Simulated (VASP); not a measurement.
# Zn in VASP: single point with PBEsol

Aim: the single point of Zn with PBEsol.

All numbers are computed with VASP 6.6.1; they aren't measurements. Logs are shortened: lines on timing, memory, paths and dates and some standing lists are left out, and cuts for length are marked.

## Step 1: The cell of the first run

The cell holds a slab with vacuum, 12 atoms: a = 3.138 Å, b = 3.138 Å, c = 32.259 Å, α = 90.00°, β = 90.00°, γ = 90.00°.

## Step 2: Single point, PBEsol

Contents of INCAR:

```
SYSTEM = Zn
PREC = Accurate
ENCUT = 520
EDIFF = 1E-6
ISMEAR = 1
SIGMA = 0.05
LREAL = .FALSE.
LASPH = .TRUE.
NELM = 60
ALGO = Normal
ISIF = 2
LWAVE = .FALSE.
LCHARG = .FALSE.
LDIPOL = .TRUE.
IDIPOL = 3
DIPOL = 0.5 0.5 0.500
GGA = PS
NBANDS = 84
LUSENCCL = .FALSE.
```

Contents of KPOINTS:

```
Automatic mesh
0
G
  16 16 1
  0 0 0
```

Contents of POSCAR:

```
Zn
1.0
    3.1380740000      0.0000000000      0.0000000000
    0.0000000000      3.1380740000      0.0000000000
    0.0000000000      0.0000000000     32.2594070000
Zn
12
Direct
    0.0000000000      0.0000000000      0.2324903245
    0.5000000000      0.5000000000      0.2811284473
    0.0000000000      0.0000000000      0.3297665701
    0.5000000000      0.5000000000      0.3784046929
    0.0000000000      0.0000000000      0.4270428158
    0.5000000000      0.5000000000      0.4756809386
    0.0000000000      0.0000000000      0.5243190614
    0.5000000000      0.5000000000      0.5729571842
    0.0000000000      0.0000000000      0.6215953071
    0.5000000000      0.5000000000      0.6702334299
    0.0000000000      0.0000000000      0.7188715527
    0.5000000000      0.5000000000      0.7675096755
```

Potentials or basis: VASP PAW PBE potentials, release 64 (Zn).

The run is started by

```
$ cat potpaw_PBE.64/Zn/POTCAR > POTCAR
$ mpirun -np 1 vasp_std > vasp.out
```

OUTCAR:

```text
SYSTEM = Zn
   PREC = Accurate
   ENCUT = 520
   EDIFF = 1E-6
   ISMEAR = 1
   LREAL = .FALSE.
   LASPH = .TRUE.
   NELM = 60
   ISIF = 2
   GGA = PS

 ion  position               nearest neighbor table
   1  0.000  0.000  0.232-   2 2.72   2 2.72   2 2.72   2 2.72
   2  0.500  0.500  0.281-   1 2.72   3 2.72   1 2.72   3 2.72   1 2.72   3 2.72   1 2.72   3 2.72

   3  0.000  0.000  0.330-   2 2.72   4 2.72   2 2.72   4 2.72   2 2.72   4 2.72   2 2.72   4 2.72

   4  0.500  0.500  0.378-   3 2.72   3 2.72   3 2.72   3 2.72   5 2.72   5 2.72   5 2.72   5 2.72
[... 11 lines left out ...]
  10  0.500  0.500  0.670-   9 2.72  11 2.72   9 2.72  11 2.72   9 2.72  11 2.72   9 2.72  11 2.72

  11  0.000  0.000  0.719-  10 2.72  12 2.72  10 2.72  12 2.72  10 2.72  12 2.72  10 2.72  12 2.72

  12  0.500  0.500  0.768-  11 2.72  11 2.72  11 2.72  11 2.72

  LATTYP: Found a simple tetragonal cell.
 ALAT       =     3.1380740000
 C/A-ratio  =    10.2800020012

  Lattice vectors:

 A1 = (   3.1380740000,   0.0000000000,   0.0000000000)
 A2 = (   0.0000000000,   3.1380740000,   0.0000000000)
 A3 = (   0.0000000000,   0.0000000000,  32.2594070000)

Analysis of symmetry for initial positions (statically):
=====================================================================
 Subroutine PRICEL returns:
 Original cell was already a primitive cell.

 Routine SETGRP: Setting up the symmetry group for a
 simple tetragonal supercell.

 Subroutine GETGRP returns: Found 16 space group operations
 (whereof  8 operations were pure point group operations)
 out of a pool of 16 trial point group operations.

The static configuration has the point symmetry C_4v.
 The point group associated with its full space group is D_4h.

Analysis of symmetry for dynamics (positions and initial velocities):
=====================================================================
 Subroutine PRICEL returns:
 Original cell was already a primitive cell.

 Routine SETGRP: Setting up the symmetry group for a
 simple tetragonal supercell.

 Subroutine GETGRP returns: Found 16 space group operations
 (whereof  8 operations were pure point group operations)
 out of a pool of 16 trial point group operations.

The dynamic configuration has the point symmetry C_4v.
 The point group associated with its full space group is D_4h.

 Subroutine INISYM returns: Found 16 space group operations
 (whereof  8 operations are pure point group operations),
 and found     1 'primitive' translations
[... 133 lines left out ...]
   IMIX   =      4    mixing-type and parameters
     AMIX     =   0.40;   BMIX     =  1.00
     AMIX_MAG =   1.60;   BMIX_MAG =  1.00
  volume/ion in A,a.u.               =      26.47       178.65
  Fermi-wavevector in a.u.,A,eV,Ry     =   1.257577  2.376477 21.517629  1.581501
  Thomas-Fermi vector in A             =   2.391230
   LORBIT       =      0    0 simple, 1 ext, 2 COOP (PROOUT), +10 PAW based schemes
   GGA     = PS    functional components
   LHFCALC =     F    Hartree Fock is set to
   AEXX    =    0.0000 exact exchange contribution
   IVDW    =     0    specifies the selected vdW correction
   LEPSILON=     F    determine dielectric tensor
   LRPA    =     F    only Hartree local field effects (RPA)
 non-spin polarized calculation
 Methfessel and Paxton  Order N= 1 SIGMA  =   0.05
  energy-cutoff  :      520.00
  volume of cell :      317.67
 maximum number of plane-waves:      8644
 NGX is ok and might be reduce to    24

 dipolmoment           0.000000      0.000000      0.000000 electrons x Angstroem

 number of electron     143.9999886 magnetization

 dipolmoment           0.000000      0.000000     -0.000000 electrons x Angstroem

 Free energy of the ion-electron system (eV)
  ---------------------------------------------------
  ext. energy  EPLUGINS =         0.00000000
  ---------------------------------------------------
  free energy    TOTEN  =       -16.44723753 eV

  energy without entropy =      -16.44687790  energy(sigma->0) =      -16.44711765

 E-fermi :  -0.0368     XC(G=0):  -7.3968

 val. band max:       -0.0387366356   @ k =   0.3750   0.2500   0.0000
 cond. band min:      -0.0159398277   @ k =   0.3125   0.1875   0.0000
 fundamental gap:      0.0227968079
 Fermi energy:        -0.0368187331

 k-point     1 :       0.0000    0.0000    0.0000
  band No.  band energies     occupation
      1     -10.3025      2.00000
      2      -9.9705      2.00000
      3      -9.4721      2.00000
      4      -8.8404      2.00000
      5      -8.3108      2.00000
      6      -8.3061      2.00000
[... 2077 lines left out ...]
     83       6.2276      0.00000
     84       6.2276      0.00000

 [... further k-points ...]

------------------------ aborting loop because EDIFF is reached ----------------------------------------

 vacuum level on the upper side and lower side of the slab       (xc-potential included)        -0.146        -0.146

  FORCE on cell =-STRESS in cart. coord.  units (eV):
  Direction    XX          YY          ZZ          XY          YZ          ZX
  --------------------------------------------------------------------------------------
  -------------------------------------------------------------------------------------
  Total       -7.4325536     -7.4325536     -4.9476638      0.0000000      0.0000000      0.0000000
  in kB      -37.4857231    -37.4857231    -24.9533022      0.0000000      0.0000000      0.0000000
  external PRESSURE =     -33.3082495 kB  Pullay stress =       0.0000000 kB

 VOLUME and BASIS-vectors are now :
 -----------------------------------------------------------------------------
  energy-cutoff  :      520.00
  volume of cell :      317.67
      direct lattice vectors                 reciprocal lattice vectors
     3.138074000  0.000000000  0.000000000     0.318666800  0.000000000  0.000000000
     0.000000000  3.138074000  0.000000000     0.000000000  0.318666800  0.000000000
     0.000000000  0.000000000 32.259407000     0.000000000  0.000000000  0.030998710

 POSITION                                       TOTAL-FORCE (eV/Angst)
 -----------------------------------------------------------------------------------
      0.00000      0.00000      7.50000        -0.000000     -0.000000      0.301176
      1.56904      1.56904      9.06904        -0.000000     -0.000000     -0.129856
      0.00000      0.00000     10.63807        -0.000000     -0.000000      0.047591
      1.56904      1.56904     12.20711        -0.000000     -0.000000      0.107451
      0.00000      0.00000     13.77615        -0.000000     -0.000000      0.045900
      1.56904      1.56904     15.34519        -0.000000      0.000000     -0.007672
      0.00000      0.00000     16.91422        -0.000000     -0.000000      0.007672
      1.56904      1.56904     18.48326         0.000000      0.000000     -0.045900
      0.00000      0.00000     20.05230        -0.000000      0.000000     -0.107451
      1.56904      1.56904     21.62133         0.000000      0.000000     -0.047591
      0.00000      0.00000     23.19037        -0.000000      0.000000      0.129856
      1.56904      1.56904     24.75941        -0.000000      0.000000     -0.301176
 -----------------------------------------------------------------------------------
    total drift:                                0.000000     -0.000000      0.000000

  FREE ENERGIE OF THE ION-ELECTRON SYSTEM (eV)
  ---------------------------------------------------
  free  energy   TOTEN  =       -16.4472375301 eV

  energy  without entropy=      -16.4468778978  energy(sigma->0) =      -16.44711765

 vacuum level on the upper side and lower side of the slab         3.960         3.960
```

OSZICAR:

```text
N       E                     dE             d eps       ncg     rms          rms(c)
DAV:   1     0.111913093326E+04    0.11191E+04   -0.69363E+04  7560   0.229E+03
DAV:   2     0.112363838789E+03   -0.10068E+04   -0.97657E+03  7560   0.520E+02
DAV:   3    -0.131238913924E+02   -0.12549E+03   -0.12291E+03  7900   0.181E+02
[... 14 lines left out ...]
DAV:  18    -0.164472281021E+02   -0.26931E-05   -0.75604E-06  7944   0.395E-02    0.745E-03
DAV:  19    -0.164472302382E+02   -0.21361E-05   -0.86429E-06  7664   0.396E-02    0.290E-03
DAV:  20    -0.164472345233E+02   -0.42851E-05   -0.27299E-06  5004   0.187E-02    0.224E-03
DAV:  21    -0.164472366084E+02   -0.20851E-05   -0.63326E-07  4596   0.104E-02    0.153E-03
DAV:  22    -0.164472375301E+02   -0.92165E-06   -0.22388E-07  4508   0.699E-03
   1 F= -.16447238E+02 E0= -.16447118E+02  d E =-.359632E-03
```

stdout:

```text
Offloading initialized ...    1 GPUs detected
 POSCAR found type information on POSCAR Zn
 POSCAR found :  1 types and      12 ions
 scaLAPACK will be used selectively (only on CPU)
 -----------------------------------------------------------------------------
|                                                                             |
|                                                                             |
|     You enforced a specific xc type in the INCAR file but a different       |
|     I HOPE YOU KNOW WHAT YOU ARE DOING!                                     |
|                                                                             |
 -----------------------------------------------------------------------------

 LDA part: xc-table for (Slater+PW92), standard interpolation
 POSCAR, INCAR and KPOINTS ok, starting setup
 FFT: planning ... GRIDC
 FFT: planning ... GRID_SOFT
 FFT: planning ... GRID
 WAVECAR not read
 entering main loop
```

It took 12 min on 1 × NVIDIA H100 80GB with 1 thread of AMD EPYC 7R13 (Zen 3), shared host; peak memory 1.9 GiB.

What came out:

| Item | Value |
| --- | --- |
| Free energy | -16.4472 eV |
| Largest force | 0.301 eV/Å |
| Band gap on the k mesh | zero (bands 72 and 73 overlap by 3.32 eV) |

Forces on the atoms (eV/Å):
```
Zn   0.000  0.000  0.301
Zn   0.000  0.000 -0.130
Zn   0.000  0.000  0.048
Zn   0.000  0.000  0.107
Zn   0.000  0.000  0.046
Zn   0.000  0.000 -0.008
Zn   0.000  0.000  0.008
Zn   0.000  0.000 -0.046
Zn   0.000  0.000 -0.107
Zn   0.000  0.000 -0.048
Zn   0.000  0.000  0.130
Zn   0.000  0.000 -0.301
```

Caveat: the PAW data sets were made with another functional, which shifts forces and pressure a little.

The gap in the log of VASP goes by the Fermi energy; the results here count the filled bands.